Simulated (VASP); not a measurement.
# TaMnB4 (P6/mmm) in VASP: further runs

TaMnB4 is run at these levels: PBE; tasks: single point.

Program: VASP 6.6.1. These are calculated values, not measurements. Logs are shortened: lines on timing, memory, paths and dates and some standing lists are left out, and cuts for length are marked.

### Step 1. The cell of the first run

The structure is hexagonal, space group P6/mmm (No. 191). The conventional cell has a = 3.052 Å, b = 3.052 Å, c = 6.281 Å, α = 90.00°, β = 90.00°, γ = 120.00°. Ta (site symmetry 6/mmm) has 12 B at 2.43 Å and 6 Ta at 3.05 Å and 2 Mn at 3.14 Å within 3.2 Å. Within 3.2 Å of Mn (site symmetry 6/mmm) lie 12 B at 2.30 Å and 6 Mn at 3.05 Å and 2 Ta at 3.14 Å. B (site symmetry 3m) has 3 B at 1.76 Å and 3 Mn at 2.30 Å within 2.3 Å.

The cell was generated, and may not be a known phase.

### Step 2. Single point, PBE, collinear spin, ferromagnetic start

Input file INCAR:

```
PREC = Accurate
ENCUT = 520
EDIFF = 1E-7
ISMEAR = 0
SIGMA = 0.1
LREAL = False
LASPH = True
NELM = 150
ALGO = Normal
ISIF = 2
LWAVE = False
LCHARG = False
ISPIN = 2
MAGMOM = 0 2.59 0 0 0 0
LORBIT = 11
LMAXMIX = 4
GGA = PE
NBANDS = 31
```

Input file KPOINTS:

```
regular mesh
0
Gamma
  12 12 6
```

Input file POSCAR:

```
TaMnB4
1.0
    3.0519134742      0.0000000000      0.0000000000
   -1.5259567371      2.6430345988      0.0000000000
    0.0000000000      0.0000000000      6.2813188335
Ta Mn B
1 1 4
Direct
    0.0000000000      0.0000000000      0.5000000000
    0.0000000000      0.0000000000      0.0000000000
    0.3333333333      0.6666666667      0.7657949874
    0.3333333333      0.6666666667      0.2342050126
    0.6666666667      0.3333333333      0.7657949874
    0.6666666667      0.3333333333      0.2342050126
```

Potentials or basis: VASP PAW PBE potentials, release 64 (Ta_pv, Mn_pv, B).

On the command line:

```sh
$ cat potpaw_PBE.64/Ta_pv/POTCAR potpaw_PBE.64/Mn_pv/POTCAR potpaw_PBE.64/B/POTCAR > POTCAR
$ mpirun -np 1 vasp_std > vasp.out
```

OUTCAR:

```text
PREC = Accurate
   ENCUT = 520
   EDIFF = 1E-7
   ISMEAR = 0
   LREAL = False
   LASPH = True
   NELM = 150
   ISIF = 2
   ISPIN = 2
   LORBIT = 11
   GGA = PE

 ion  position               nearest neighbor table
   1  0.000  0.000  0.500-   3 2.43   4 2.43   5 2.43   6 2.43   3 2.43   4 2.43   5 2.43   6 2.43
                             5 2.43   6 2.43   3 2.43   4 2.43   2 3.14   2 3.14
   2  0.000  0.000  0.000-   3 2.30   4 2.30   5 2.30   6 2.30   3 2.30   4 2.30   5 2.30   6 2.30
                             5 2.30   6 2.30   3 2.30   4 2.30   1 3.14   1 3.14
   3  0.333  0.667  0.766-   5 1.76   5 1.76   5 1.76   2 2.30   2 2.30   2 2.30   1 2.43   1 2.43
                             1 2.43
   4  0.333  0.667  0.234-   6 1.76   6 1.76   6 1.76   2 2.30   2 2.30   2 2.30   1 2.43   1 2.43
                             1 2.43
   5  0.667  0.333  0.766-   3 1.76   3 1.76   3 1.76   2 2.30   2 2.30   2 2.30   1 2.43   1 2.43
                             1 2.43
   6  0.667  0.333  0.234-   4 1.76   4 1.76   4 1.76   2 2.30   2 2.30   2 2.30   1 2.43   1 2.43
                             1 2.43

  LATTYP: Found a hexagonal cell.
 ALAT       =     3.0519134742
 C/A-ratio  =     2.0581575745

  Lattice vectors:

 A1 = (   3.0519134742,   0.0000000000,   0.0000000000)
 A2 = (  -1.5259567371,   2.6430345988,   0.0000000000)
 A3 = (   0.0000000000,   0.0000000000,   6.2813188335)

Analysis of symmetry for initial positions (statically):
=====================================================================
 Subroutine PRICEL returns:
 Original cell was already a primitive cell.

 Routine SETGRP: Setting up the symmetry group for a
 hexagonal supercell.

 Subroutine GETGRP returns: Found 24 space group operations
 (whereof 24 operations were pure point group operations)
 out of a pool of 24 trial point group operations.

The static configuration has the point symmetry D_6h.

Analysis of symmetry for dynamics (positions and initial velocities):
=====================================================================
 Subroutine PRICEL returns:
 Original cell was already a primitive cell.

 Routine SETGRP: Setting up the symmetry group for a
 hexagonal supercell.

 Subroutine GETGRP returns: Found 24 space group operations
 (whereof 24 operations were pure point group operations)
 out of a pool of 24 trial point group operations.

The dynamic configuration has the point symmetry D_6h.

Analysis of structural, dynamic, and magnetic symmetry:
=====================================================================
 Subroutine PRICEL returns:
 Original cell was already a primitive cell.

 Routine SETGRP: Setting up the symmetry group for a
 hexagonal supercell.

 Subroutine GETGRP returns: Found 24 space group operations
 (whereof 24 operations were pure point group operations)
 out of a pool of 24 trial point group operations.

The overall configuration has the point symmetry D_6h.

 Subroutine INISYM returns: Found 24 space group operations
 (whereof 24 operations are pure point group operations),
 and found     1 'primitive' translations

----------------------------------------------------------------------------------------

                                     Primitive cell

  volume of cell :      50.6671

  direct lattice vectors                    reciprocal lattice vectors
     3.051913474  0.000000000  0.000000000     0.327663287  0.189176487  0.000000000
    -1.525956737  2.643034599  0.000000000     0.000000000  0.378352974  0.000000000
     0.000000000  0.000000000  6.281318834     0.000000000  0.000000000  0.159202235

  length of vectors
     3.051913474  3.051913474  6.281318834     0.378352974  0.378352974  0.159202235

  position of ions in fractional coordinates (direct lattice)
     0.000000000  0.000000000  0.500000000
     0.000000000  0.000000000  0.000000000
     0.333333333  0.666666667  0.765794987
     0.333333333  0.666666667  0.234205013
     0.666666667  0.333333333  0.765794987
     0.666666667  0.333333333  0.234205013

  ion indices of the primitive-cell ions
   primitive index   ion index
                 1           1
                 2           2
                 3           3
                 4           4
[... 55 lines left out ...]
 [... further k-points ...]
   k-points           NKPTS =     76   k-points in BZ     NKDIM =     76   number of bands    NBANDS=     31
   number of dos      NEDOS =    301   number of ions     NIONS =      6
   total plane-waves  NPLWV =  27648
   dimension x,y,z NGX =    24 NGY =   24 NGZ =   48
   dimension x,y,z NGXF=    48 NGYF=   48 NGZF=   96
   ions per type =               1   1   4
   NGX,Y,Z   is equivalent  to a cutoff of  13.07, 13.07, 12.70 a.u.
   NGXF,Y,Z  is equivalent  to a cutoff of  26.15, 26.15, 25.41 a.u.
 SYSTEM =  unknown system
   PREC   = accura    normal or accurate (medium, high low for compatibility)
   ISTART =      0    job   : 0-new  1-cont  2-samecut
   ICHARG =      2    charge: 1-file 2-atom 10-const
   ISPIN  =      2    spin polarized calculation?
   LNONCOLLINEAR =      F non collinear calculations
   LSORBIT =      F    spin-orbit coupling
   LASPH  =      T    aspherical Exc in radial PAW
   ENCUT  =  520.0 eV  38.22 Ry    6.18 a.u.   5.67  5.67 11.68*2*pi/ulx,y,z
   NELM   =    150;   NELMIN=  2; NELMDL= -5     # of ELM steps
   EDIFF  = 0.1E-06   stopping-criterion for ELM
   LREAL  =      F    real-space projection
   EDIFFG = 0.1E-05   stopping-criterion for IOM
   NSW    =      0    number of steps for IOM
   IBRION =     -1    ionic relax: 0-MD 1-quasi-New 2-CG
   NFREE  =      0    steps in history (QN), initial steepest desc. (CG)
   ISIF   =      2    stress and relaxation
   ISYM   =      2    0-nonsym 1-usesym 2-fastsym
   POTIM  = 0.5000    time-step for ionic-motion
   TEBEG  =    0.0;   TEEND  =   0.0 temperature during run
   PSTRESS=    0.0 pullay stress
   NELECT =      36.0000    total number of electrons
   NUPDOWN=      -1.0000    fix difference up-down
   EMIN   =  10.00;   EMAX   =-10.00  energy-range for DOS
   EFERMI =   0.00;   METHOD = LEGACY
   ISMEAR =     0;   SIGMA  =   0.10  broadening in eV -4-tet -1-fermi 0-gaus
   EFERMI_NEDOS =   21; number of points for ismear=-14 and -15
   IALGO  =     38    algorithm
   IMIX   =      4    mixing-type and parameters
     AMIX     =   0.40;   BMIX     =  1.00
     AMIX_MAG =   1.60;   BMIX_MAG =  1.00
  volume/ion in A,a.u.               =       8.44        56.99
  Fermi-wavevector in a.u.,A,eV,Ry     =   1.460832  2.760573 29.035255  2.134031
  Thomas-Fermi vector in A             =   2.577235
   LORBIT       =     11    0 simple, 1 ext, 2 COOP (PROOUT), +10 PAW based schemes
   GGA     = PE    functional components
   LHFCALC =     F    Hartree Fock is set to
   AEXX    =    0.0000 exact exchange contribution
   IVDW    =     0    specifies the selected vdW correction
   LEPSILON=     F    determine dielectric tensor
   LRPA    =     F    only Hartree local field effects (RPA)
 spin polarized calculation
 Gauss-broadening in eV      SIGMA  =   0.10
  energy-cutoff  :      520.00
  volume of cell :       50.67
 maximum number of plane-waves:      1385
 NGX is ok and might be reduce to    24

 number of electron      35.9999996 magnetization       2.1815189

 Free energy of the ion-electron system (eV)
  ---------------------------------------------------
  ext. energy  EPLUGINS =         0.00000000
  ---------------------------------------------------
  free energy    TOTEN  =       -50.59844618 eV

  energy without entropy =      -50.59064299  energy(sigma->0) =      -50.59454459

 E-fermi :   9.5317     XC(G=0): -13.1876

 val. band max:        9.5157793259   @ k =   0.2500  -0.0000   0.0000
 cond. band min:       9.5347776453   @ k =   0.3333   0.0833   0.3333
 fundamental gap:      0.0189983193
 Fermi energy:         9.5317345956

 spin component 1

 k-point     1 :       0.0000    0.0000    0.0000
  band No.  band energies     occupation
      1     -40.1748      1.00000
      2     -39.9971      1.00000
      3     -39.9971      1.00000
      4     -25.9914      1.00000
      5     -25.3933      1.00000
      6     -25.3933      1.00000
[... 781 lines left out ...]
     29      18.6267      0.00000
     30      20.3184      0.00000

 [... further k-points ...]

 spin component 2

 k-point     1 :       0.0000    0.0000    0.0000
  band No.  band energies     occupation
      1     -37.8287      1.00000
      2     -37.5719      1.00000
      3     -37.5719      1.00000
      4     -26.0229      1.00000
      5     -25.4165      1.00000
      6     -25.4165      1.00000
[... 781 lines left out ...]
     29      18.8174      0.00000
     30      20.3210      0.00000

 [... further k-points ...]

 [bands above 30 left out]

------------------------ aborting loop because EDIFF is reached ----------------------------------------

  FORCE on cell =-STRESS in cart. coord.  units (eV):
  Direction    XX          YY          ZZ          XY          YZ          ZX
  --------------------------------------------------------------------------------------
  -------------------------------------------------------------------------------------
  Total        0.1263308      0.1263308      0.1440624      0.0000000     -0.0000000     -0.0000000
  in kB        3.9947887      3.9947887      4.5554928      0.0000000     -0.0000000     -0.0000000
  external PRESSURE =       4.1816901 kB  Pullay stress =       0.0000000 kB

 VOLUME and BASIS-vectors are now :
 -----------------------------------------------------------------------------
  energy-cutoff  :      520.00
  volume of cell :       50.67
      direct lattice vectors                 reciprocal lattice vectors
     3.051913474  0.000000000  0.000000000     0.327663287  0.189176487  0.000000000
    -1.525956737  2.643034599  0.000000000     0.000000000  0.378352974  0.000000000
     0.000000000  0.000000000  6.281318834     0.000000000  0.000000000  0.159202235

 POSITION                                       TOTAL-FORCE (eV/Angst)
 -----------------------------------------------------------------------------------
      0.00000      0.00000      3.14066         0.000000      0.000000      0.000000
      0.00000      0.00000      0.00000         0.000000      0.000000      0.000000
     -0.00000      1.76202      4.81020         0.000000     -0.000000      0.012257
     -0.00000      1.76202      1.47112        -0.000000      0.000000     -0.012257
      1.52596      0.88101      4.81020         0.000000      0.000000      0.012257
      1.52596      0.88101      1.47112        -0.000000      0.000000     -0.012257
 -----------------------------------------------------------------------------------
    total drift:                               -0.000000      0.000000      0.000000

  FREE ENERGIE OF THE ION-ELECTRON SYSTEM (eV)
  ---------------------------------------------------
  free  energy   TOTEN  =       -50.5984461807 eV

  energy  without entropy=      -50.5906429899  energy(sigma->0) =      -50.59454459

 total charge

# of ion       s       p       d       tot
------------------------------------------
    1        0.285   6.240   2.527   9.052
    2        0.264   6.327   5.279  11.870
    3        0.666   1.320   0.000   1.986
    4        0.666   1.320   0.000   1.986
    5        0.666   1.320   0.000   1.986
    6        0.666   1.320   0.000   1.986
--------------------------------------------------
tot          3.215  17.846   7.805  28.866

 magnetization (x)

# of ion       s       p       d       tot
------------------------------------------
    1       -0.001  -0.001  -0.041  -0.043
    2        0.012   0.018   2.207   2.236
    3       -0.003  -0.001   0.000  -0.004
    4       -0.003  -0.001   0.000  -0.004
    5       -0.003  -0.001   0.000  -0.004
    6       -0.003  -0.001   0.000  -0.004
--------------------------------------------------
tot          0.001   0.012   2.166   2.179
```

Run time: 95 s. Hardware: 1 thread of Intel Xeon 8481C, shared host; peak memory 0.33 GiB.

What came out:

* Free energy: -50.5984 eV
* Pressure: 0.4 GPa
* Largest force: 0.012 eV/Å
* Net moment: 2.18 μB per cell
* Site moments: Ta -0.04; Mn +2.24; B -0.00 μB
* Valence electrons inside the program's atomic spheres: Ta 9.05; Mn 11.87; B 1.99

Forces on the atoms (eV/Å):
```
Ta   0.000  0.000  0.000
Mn   0.000  0.000  0.000
B    0.000  0.000  0.012
B    0.000  0.000 -0.012
B    0.000  0.000  0.012
B    0.000  0.000 -0.012
```

Caveat: spin-orbit coupling is left out, which moves the levels of the heavy elements; a cell with one magnetic atom can't hold antiferromagnetic order, which such compounds often take.

### Step 3. Single point, PBE, collinear spin, ferromagnetic start (8.70 Å³/atom)

This run uses another cell than the first one, of 8.70 Å³/atom.

Input file INCAR:

```
SYSTEM = TaMnB4
PREC = Accurate ; ENCUT = 520
EDIFF = 1E-6 ; ISMEAR = 0
SIGMA = 0.1 ; LREAL = .False.
LASPH = .True. ; NELM = 150
ALGO = Normal ; ISIF = 2
LWAVE = .False. ; LCHARG = .False.
ISPIN = 2 ; MAGMOM = 0 2.35 0 0 0 0
LORBIT = 11 ; LMAXMIX = 4
GGA = PE ; NBANDS = 31
```

Input file KPOINTS:

```
regular mesh
0
Gamma
  12 12 6
  0 0 0
```

Input file POSCAR:

```
TaMnB4
1.0
    3.0724039158      0.0000000000      0.0000000000
   -1.5362019579      2.6607798418      0.0000000000
    0.0000000000      0.0000000000      6.3837500812
Ta Mn B
1 1 4
Direct
    0.0000000000      0.0000000000      0.5000000000
    0.0000000000      0.0000000000      0.0000000000
    0.3333333333      0.6666666667      0.7644116461
    0.3333333333      0.6666666667      0.2355883539
    0.6666666667      0.3333333333      0.7644116461
    0.6666666667      0.3333333333      0.2355883539
```

Potentials or basis: VASP PAW PBE potentials, release 64 (Ta_pv, Mn_pv, B).

On the command line:

```sh
$ cat potpaw_PBE.64/Ta_pv/POTCAR potpaw_PBE.64/Mn_pv/POTCAR potpaw_PBE.64/B/POTCAR > POTCAR
$ mpirun -np 1 vasp_std > vasp.out
```

OUTCAR:

```text
SYSTEM = TaMnB4
   PREC = Accurate
   ENCUT = 520
   EDIFF = 1E-6
   ISMEAR = 0
   LREAL = .False.
   LASPH = .True.
   NELM = 150
   ISIF = 2
   ISPIN = 2
   LORBIT = 11
   GGA = PE

 ion  position               nearest neighbor table
   1  0.000  0.000  0.500-   3 2.45   4 2.45   5 2.45   6 2.45   5 2.45   6 2.45   3 2.45   4 2.45
                             5 2.45   6 2.45   3 2.45   4 2.45   2 3.19   2 3.19
   2  0.000  0.000  0.000-   3 2.33   4 2.33   5 2.33   6 2.33   5 2.33   6 2.33   3 2.33   4 2.33
                             5 2.33   6 2.33   3 2.33   4 2.33   1 3.19   1 3.19
   3  0.333  0.667  0.764-   5 1.77   5 1.77   5 1.77   2 2.33   2 2.33   2 2.33   1 2.45   1 2.45
                             1 2.45
[... 1836 lines left out ...]
      0.00000      0.00000      3.19188        -0.000000     -0.000000      0.000000
      0.00000      0.00000      0.00000        -0.000000     -0.000000      0.000000
     -0.00000      1.77385      4.87981         0.000000     -0.000000      0.007763
     -0.00000      1.77385      1.50394        -0.000000      0.000000     -0.007763
      1.53620      0.88693      4.87981         0.000000     -0.000000      0.007763
      1.53620      0.88693      1.50394        -0.000000      0.000000     -0.007763
 -----------------------------------------------------------------------------------
    total drift:                               -0.000000      0.000000     -0.000000

  FREE ENERGIE OF THE ION-ELECTRON SYSTEM (eV)
  ---------------------------------------------------
  free  energy   TOTEN  =       -50.5680399781 eV

  energy  without entropy=      -50.5601297806  energy(sigma->0) =      -50.56408488

 total charge

# of ion       s       p       d       tot
------------------------------------------
    1        0.279   6.227   2.490   8.996
    2        0.253   6.305   5.240  11.798
    3        0.661   1.295   0.000   1.955
    4        0.661   1.295   0.000   1.955
    5        0.661   1.295   0.000   1.955
    6        0.661   1.295   0.000   1.955
--------------------------------------------------
tot          3.175  17.711   7.730  28.616

 magnetization (x)

# of ion       s       p       d       tot
------------------------------------------
    1       -0.001  -0.002  -0.047  -0.049
    2        0.012   0.017   2.305   2.334
    3       -0.002  -0.003   0.000  -0.005
    4       -0.002  -0.003   0.000  -0.005
    5       -0.002  -0.003   0.000  -0.005
    6       -0.002  -0.003   0.000  -0.005
--------------------------------------------------
tot          0.001   0.004   2.258   2.264
```

OSZICAR:

```text
N       E                     dE             d eps       ncg     rms          rms(c)
DAV:   1     0.302942203988E+03    0.30294E+03   -0.18103E+04  9608   0.124E+03
DAV:   2    -0.415132794726E+02   -0.34446E+03   -0.32800E+03  9872   0.377E+02
DAV:   3    -0.591163274151E+02   -0.17603E+02   -0.17015E+02 11512   0.858E+01
DAV:   4    -0.594141402810E+02   -0.29781E+00   -0.29563E+00 11336   0.102E+01
DAV:   5    -0.594179709058E+02   -0.38306E-02   -0.38278E-02 11460   0.112E+00    0.358E+01
DAV:   6    -0.855241155717E+02   -0.26106E+02   -0.24004E+02 10367   0.943E+01    0.695E+01
DAV:   7    -0.505109942698E+02    0.35013E+02   -0.47466E+01 11537   0.837E+01    0.139E+01
DAV:   8    -0.506635021029E+02   -0.15251E+00   -0.10784E+01 11922   0.217E+01    0.910E+00
DAV:   9    -0.504899211649E+02    0.17358E+00   -0.22744E+00 11625   0.842E+00    0.418E+00
DAV:  10    -0.505474429984E+02   -0.57522E-01   -0.25295E-01 11737   0.340E+00    0.125E+00
DAV:  11    -0.505656966806E+02   -0.18254E-01   -0.35416E-02 11144   0.127E+00    0.451E-01
DAV:  12    -0.505678484289E+02   -0.21517E-02   -0.33922E-03 11352   0.364E-01    0.177E-01
DAV:  13    -0.505680163546E+02   -0.16793E-03   -0.39733E-04 11833   0.121E-01    0.723E-02
DAV:  14    -0.505680317214E+02   -0.15367E-04   -0.58498E-05 11529   0.450E-02    0.366E-02
DAV:  15    -0.505680403198E+02   -0.85984E-05   -0.95934E-06 10745   0.202E-02    0.138E-02
DAV:  16    -0.505680399781E+02    0.34175E-06   -0.30246E-06  9089   0.107E-02
   1 F= -.50568040E+02 E0= -.50564085E+02  d E =-.791020E-02  mag=     2.2598
```

Wall time 84 s (1 thread of Intel Xeon 8481C, shared host); peak memory 0.33 GiB.

What came out:

```yaml
Free_energy: -50.5680 eV
Pressure: -6.8 GPa
Largest_force: 0.008 eV/Å
Net_moment: 2.26 μB per cell
Site_moments: Ta -0.05; Mn +2.33; B -0.01 μB
Valence_electrons_inside_the_program's_atomic_spheres: Ta 9.00; Mn 11.80; B 1.96
```

Forces in eV/Å, atoms in the order of the input:
```
Ta   0.000  0.000  0.000
Mn   0.000  0.000  0.000
B    0.000  0.000  0.008
B    0.000  0.000 -0.008
B    0.000  0.000  0.008
B    0.000  0.000 -0.008
```

Caveat: the cell stands under tension; spin-orbit coupling is left out, which moves the levels of the heavy elements; a cell with one magnetic atom can't hold antiferromagnetic order, which such compounds often take.

(Part 1 of 2 ends here.)
